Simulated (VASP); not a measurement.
Wanted: the native input for a VASP 6.6.1 run.

- Task: single point
- Functional: PBEsol
- Potentials or basis: VASP PAW PBE potentials, release 64 (Ni_sv_GW, O)
- Cutoff: 700 eV
- k mesh: 12 × 12 × 6
- Occupations: gaussian, width 0.02 eV
- Spin: no spin polarisation
- Dipole correction: no
- Further INCAR settings: ALGO = Normal; EDIFF = 1e-06; NBANDS = 22

The structure of NiO2 lies in POSCAR:

```
NiO2
1.0
    2.7843771558      0.0000000000      0.0000000000
   -1.3921885779      2.4113413506      0.0000000000
    0.0000000000      0.0000000000      5.1722008372
Ni O
1 2
Direct
    0.0000000000      0.0000000000      0.5000000000
    0.6666666667      0.3333333333      0.6804084812
    0.3333333333      0.6666666667      0.3195915188
```

One way to write it, as run:

INCAR

```
SYSTEM = NiO2
  ALGO = Normal
  EDIFF = 1E-6
  ENCUT = 700
  GGA = PS
  GGA_COMPAT = .False.
  ISIF = 2
  ISMEAR = 0
  LASPH = .True.
  LCHARG = .True.
  LELF = .True.
  LREAL = .False.
  LVHAR = .True.
  LWAVE = .False.
  NBANDS = 22
  NELM = 120
  PREC = Accurate
  SIGMA = 0.02
```

KPOINTS

```
k-points
0
Gamma
  12 12 6
  0 0 0
```

Potentials or basis: VASP PAW PBE potentials, release 64 (Ni_sv_GW, O).

Launch:

```console
$ cat potpaw_PBE.64/Ni_sv_GW/POTCAR potpaw_PBE.64/O/POTCAR > POTCAR
$ mpirun -np 1 vasp_std > vasp.out
```

It gave:

```
Pressure               : -0.3 GPa
Largest force          : 0.040 eV/Å
Band gap on the k mesh : 1.11 eV (least direct gap 1.35 eV)
```

Caveat: the PAW data sets were made with another functional, which shifts forces and pressure a little; the run has no spin polarisation.

It took 2 min on 1 thread of AMD EPYC 7R13 Processor (Zen 3), on a shared host, peak memory 0.25 GiB.
